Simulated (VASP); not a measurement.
# InSb3 (P4/mmm) in VASP: further runs, part 2 of 2

VASP 6.6.1.

## (3) Single point, PBE (28.63 Å³/atom)

Input file INCAR:

```
SYSTEM = InSb3
ALGO = Normal
EDIFF = 1E-6
ENCUT = 520
GGA = PE
ISIF = 2
ISMEAR = 0
LASPH = .TRUE.
LCHARG = .FALSE.
LREAL = .FALSE.
LWAVE = .FALSE.
NBANDS = 22
NELM = 100
PREC = Accurate
SIGMA = 0.15
```

Input file KPOINTS:

```
k-points
0
G
  10 10 10
  0 0 0
```

Input file POSCAR:

```
InSb3
1.0
    4.6637927711      0.0000000000      0.0000000000
    0.0000000000      4.6637927711      0.0000000000
    0.0000000000      0.0000000000      5.2654220385
In Sb
1 3
Direct
    0.0000000000      0.0000000000      0.0000000000
    0.5000000000      0.0000000000      0.5000000000
    0.0000000000      0.5000000000      0.5000000000
    0.5000000000      0.5000000000      0.0000000000
```

Potentials or basis: VASP PAW PBE potentials, release 64 (In_d, Sb).

Run with:

```bash
$ cat potpaw_PBE.64/In_d/POTCAR potpaw_PBE.64/Sb/POTCAR > POTCAR
$ mpirun -np 1 vasp_std > vasp.out
```

OUTCAR:

```text
SYSTEM = InSb3
   EDIFF = 1E-6
   ENCUT = 520
   GGA = PE
   ISIF = 2
   ISMEAR = 0
   LASPH = .TRUE.
   LREAL = .FALSE.
   NELM = 100
   PREC = Accurate

 ion  position               nearest neighbor table
   1  0.000  0.000  0.000-   4 3.30   4 3.30   4 3.30   4 3.30   3 3.52   3 3.52   3 3.52   3 3.52
                             2 3.52   2 3.52   2 3.52   2 3.52
   2  0.500  0.000  0.500-   3 3.30   3 3.30   3 3.30   3 3.30   4 3.52   1 3.52   4 3.52   4 3.52
                             1 3.52   4 3.52   1 3.52   1 3.52
   3  0.000  0.500  0.500-   2 3.30   2 3.30   2 3.30   2 3.30   4 3.52   1 3.52   1 3.52   1 3.52
                             4 3.52   4 3.52   4 3.52   1 3.52
   4  0.500  0.500  0.000-   1 3.30   1 3.30   1 3.30   1 3.30   3 3.52   2 3.52   2 3.52   2 3.52
                             3 3.52   3 3.52   3 3.52   2 3.52

  LATTYP: Found a simple tetragonal cell.
 ALAT       =     4.6637927711
 C/A-ratio  =     1.1290000000

  Lattice vectors:

 A1 = (   4.6637927711,   0.0000000000,   0.0000000000)
 A2 = (   0.0000000000,   4.6637927711,   0.0000000000)
 A3 = (   0.0000000000,   0.0000000000,   5.2654220385)

Analysis of symmetry for initial positions (statically):
=====================================================================
 Subroutine PRICEL returns:
 Original cell was already a primitive cell.

 Routine SETGRP: Setting up the symmetry group for a
 simple tetragonal supercell.

 Subroutine GETGRP returns: Found 16 space group operations
 (whereof 16 operations were pure point group operations)
 out of a pool of 16 trial point group operations.

The static configuration has the point symmetry D_4h.

Analysis of symmetry for dynamics (positions and initial velocities):
=====================================================================
 Subroutine PRICEL returns:
 Original cell was already a primitive cell.

 Routine SETGRP: Setting up the symmetry group for a
 simple tetragonal supercell.

 Subroutine GETGRP returns: Found 16 space group operations
 (whereof 16 operations were pure point group operations)
 out of a pool of 16 trial point group operations.

The dynamic configuration has the point symmetry D_4h.

 Subroutine INISYM returns: Found 16 space group operations
 (whereof 16 operations are pure point group operations),
 and found     1 'primitive' translations

----------------------------------------------------------------------------------------

                                     Primitive cell

  volume of cell :     114.5280

  direct lattice vectors                    reciprocal lattice vectors
     4.663792771  0.000000000  0.000000000     0.214417760  0.000000000  0.000000000
     0.000000000  4.663792771  0.000000000     0.000000000  0.214417760  0.000000000
     0.000000000  0.000000000  5.265422038     0.000000000  0.000000000  0.189918300

  length of vectors
     4.663792771  4.663792771  5.265422038     0.214417760  0.214417760  0.189918300

  position of ions in fractional coordinates (direct lattice)
     0.000000000  0.000000000  0.000000000
     0.500000000  0.000000000  0.500000000
     0.000000000  0.500000000  0.500000000
     0.500000000  0.500000000  0.000000000
[... 30 lines left out ...]
 ===========================================

 Found    126 irreducible k-points:

 Following reciprocal coordinates:
            Coordinates               Weight
  0.000000  0.000000  0.000000      1.000000
  0.100000  0.000000  0.000000      4.000000
  0.200000  0.000000  0.000000      4.000000
  0.300000  0.000000  0.000000      4.000000
  0.400000  0.000000  0.000000      4.000000
  0.500000  0.000000  0.000000      2.000000
[... 16 lines left out ...]
  0.100000  0.000000  0.100000      8.000000
  0.200000  0.000000  0.100000      8.000000
 [... further k-points ...]
   k-points           NKPTS =    126   k-points in BZ     NKDIM =    126   number of bands    NBANDS=     22
   number of dos      NEDOS =    301   number of ions     NIONS =      4
   total plane-waves  NPLWV =  51840
   dimension x,y,z NGX =    36 NGY =   36 NGZ =   40
   dimension x,y,z NGXF=    72 NGYF=   72 NGZF=   80
   ions per type =               1   3
   NGX,Y,Z   is equivalent  to a cutoff of  12.83, 12.83, 12.63 a.u.
   NGXF,Y,Z  is equivalent  to a cutoff of  25.67, 25.67, 25.26 a.u.
 SYSTEM =  InSb3
   PREC   = accura    normal or accurate (medium, high low for compatibility)
   ISTART =      0    job   : 0-new  1-cont  2-samecut
   ICHARG =      2    charge: 1-file 2-atom 10-const
   ISPIN  =      1    spin polarized calculation?
   LNONCOLLINEAR =      F non collinear calculations
   LSORBIT =      F    spin-orbit coupling
   LASPH  =      T    aspherical Exc in radial PAW
   ENCUT  =  520.0 eV  38.22 Ry    6.18 a.u.   8.67  8.67  9.79*2*pi/ulx,y,z
   NELM   =    100;   NELMIN=  2; NELMDL= -5     # of ELM steps
   EDIFF  = 0.1E-05   stopping-criterion for ELM
   LREAL  =      F    real-space projection
   EDIFFG = 0.1E-04   stopping-criterion for IOM
   NSW    =      0    number of steps for IOM
   IBRION =     -1    ionic relax: 0-MD 1-quasi-New 2-CG
   NFREE  =      0    steps in history (QN), initial steepest desc. (CG)
   ISIF   =      2    stress and relaxation
   ISYM   =      2    0-nonsym 1-usesym 2-fastsym
   POTIM  = 0.5000    time-step for ionic-motion
   TEBEG  =    0.0;   TEEND  =   0.0 temperature during run
   PSTRESS=    0.0 pullay stress
   NELECT =      28.0000    total number of electrons
   NUPDOWN=      -1.0000    fix difference up-down
   EMIN   =  10.00;   EMAX   =-10.00  energy-range for DOS
   EFERMI =   0.00;   METHOD = LEGACY
   ISMEAR =     0;   SIGMA  =   0.15  broadening in eV -4-tet -1-fermi 0-gaus
   EFERMI_NEDOS =   21; number of points for ismear=-14 and -15
   IALGO  =     38    algorithm
   IMIX   =      4    mixing-type and parameters
     AMIX     =   0.40;   BMIX     =  1.00
     AMIX_MAG =   1.60;   BMIX_MAG =  1.00
  volume/ion in A,a.u.               =      28.63       193.22
  Fermi-wavevector in a.u.,A,eV,Ry     =   1.023663  1.934442 14.257350  1.047886
  Thomas-Fermi vector in A             =   2.157408
   LORBIT       =      0    0 simple, 1 ext, 2 COOP (PROOUT), +10 PAW based schemes
   GGA     = PE    functional components
   LHFCALC =     F    Hartree Fock is set to
   AEXX    =    0.0000 exact exchange contribution
   IVDW    =     0    specifies the selected vdW correction
   LEPSILON=     F    determine dielectric tensor
   LRPA    =     F    only Hartree local field effects (RPA)
 non-spin polarized calculation
 Gauss-broadening in eV      SIGMA  =   0.15
  energy-cutoff  :      520.00
  volume of cell :      114.53
 maximum number of plane-waves:      3136
 NGX is ok and might be reduce to    36

 number of electron      27.9999998 magnetization

 Free energy of the ion-electron system (eV)
  ---------------------------------------------------
  ext. energy  EPLUGINS =         0.00000000
  ---------------------------------------------------
  free energy    TOTEN  =       -14.24175492 eV

  energy without entropy =      -14.21869523  energy(sigma->0) =      -14.23022507

 E-fermi :   7.3960     XC(G=0):  -9.9223

 val. band max:        7.3936305291   @ k =   0.4000   0.0000   0.2000
 cond. band min:       7.4051190697   @ k =   0.5000   0.1000   0.0000
 fundamental gap:      0.0114885406
 Fermi energy:         7.3960273925

 k-point     1 :       0.0000    0.0000    0.0000
  band No.  band energies     occupation
      1      -7.0645      2.00000
      2      -7.0331      2.00000
      3      -7.0331      2.00000
      4      -7.0330      2.00000
      5      -7.0292      2.00000
      6      -4.5074      2.00000
[... 589 lines left out ...]
     21      12.5271      0.00000
     22      12.7665      0.00000

 [... further k-points ...]

------------------------ aborting loop because EDIFF is reached ----------------------------------------

  FORCE on cell =-STRESS in cart. coord.  units (eV):
  Direction    XX          YY          ZZ          XY          YZ          ZX
  --------------------------------------------------------------------------------------
  -------------------------------------------------------------------------------------
  Total       -0.9304330     -0.9304330     -0.9689010      0.0000000      0.0000000      0.0000000
  in kB      -13.0161946    -13.0161946    -13.5543382      0.0000000      0.0000000      0.0000000
  external PRESSURE =     -13.1955758 kB  Pullay stress =       0.0000000 kB

 VOLUME and BASIS-vectors are now :
 -----------------------------------------------------------------------------
  energy-cutoff  :      520.00
  volume of cell :      114.53
      direct lattice vectors                 reciprocal lattice vectors
     4.663792771  0.000000000  0.000000000     0.214417760  0.000000000  0.000000000
     0.000000000  4.663792771  0.000000000     0.000000000  0.214417760  0.000000000
     0.000000000  0.000000000  5.265422038     0.000000000  0.000000000  0.189918300

 POSITION                                       TOTAL-FORCE (eV/Angst)
 -----------------------------------------------------------------------------------
      0.00000      0.00000      0.00000         0.000000      0.000000      0.000000
      2.33190      0.00000      2.63271         0.000000      0.000000      0.000000
      0.00000      2.33190      2.63271         0.000000      0.000000      0.000000
      2.33190      2.33190      0.00000         0.000000      0.000000      0.000000
 -----------------------------------------------------------------------------------
    total drift:                               -0.000000     -0.000000     -0.000000

  FREE ENERGIE OF THE ION-ELECTRON SYSTEM (eV)
  ---------------------------------------------------
  free  energy   TOTEN  =       -14.2417549193 eV

  energy  without entropy=      -14.2186952262  energy(sigma->0) =      -14.23022507
```

OSZICAR:

```text
N       E                     dE             d eps       ncg     rms          rms(c)
DAV:   1     0.186527645241E+03    0.18653E+03   -0.10874E+04  5544   0.116E+03
DAV:   2     0.172077844490E+01   -0.18481E+03   -0.17826E+03  6118   0.289E+02
DAV:   3    -0.137480020289E+02   -0.15469E+02   -0.14965E+02  6932   0.853E+01
DAV:   4    -0.142504559472E+02   -0.50245E+00   -0.50112E+00  6446   0.163E+01
DAV:   5    -0.142748350308E+02   -0.24379E-01   -0.24377E-01  8254   0.372E+00    0.327E+00
DAV:   6    -0.142496132099E+02    0.25222E-01   -0.43987E-02  7086   0.243E+00    0.183E+00
DAV:   7    -0.142419055735E+02    0.77076E-02   -0.25049E-02  7188   0.143E+00    0.165E-01
DAV:   8    -0.142417192760E+02    0.18630E-03   -0.19099E-03  6642   0.491E-01    0.645E-02
DAV:   9    -0.142417525690E+02   -0.33293E-04   -0.13851E-04  7200   0.986E-02    0.273E-02
DAV:  10    -0.142417549777E+02   -0.24088E-05   -0.91680E-06  7314   0.264E-02    0.126E-02
DAV:  11    -0.142417549193E+02    0.58434E-07   -0.13293E-06  4280   0.865E-03
   1 F= -.14241755E+02 E0= -.14230225E+02  d E =-.230597E-01
```

Wall time 3.7 min (1 thread of AMD EPYC 7R43 (Zen 3), shared host); peak memory 0.39 GiB.

Results:

```
Free energy            : -14.2418 eV
Pressure               : -1.3 GPa
Band gap on the k mesh : zero (bands 14 and 15 overlap by 3.64 eV)
```

Levels at points of the mesh, in eV from the Fermi level:
```csv
k point,band 11,band 12,band 13,band 14,band 15,band 16,band 17,band 18
"(0.00, 0.00, 0.00)",-3.77,-3.37,0.12,0.12,0.56,1.76,2.29,2.29
"(0.50, 0.00, 0.00)",-2.33,-2.22,-1.53,-0.99,-0.75,1.59,2.20,2.28
"(0.50, 0.50, 0.00)",-2.27,-2.27,-1.46,-1.44,-1.25,-1.25,0.77,4.25
"(0.00, 0.00, 0.50)",-2.79,-1.85,-1.85,-0.52,-0.48,0.87,1.74,2.81
"(0.50, 0.00, 0.50)",-1.19,-1.14,-1.04,-0.89,-0.72,0.10,1.46,2.45
"(0.50, 0.50, 0.50)",-4.64,-4.64,-4.61,2.39,2.71,2.71,4.37,4.41
```

Caveat: spin-orbit coupling is left out, which moves the levels of the heavy elements.
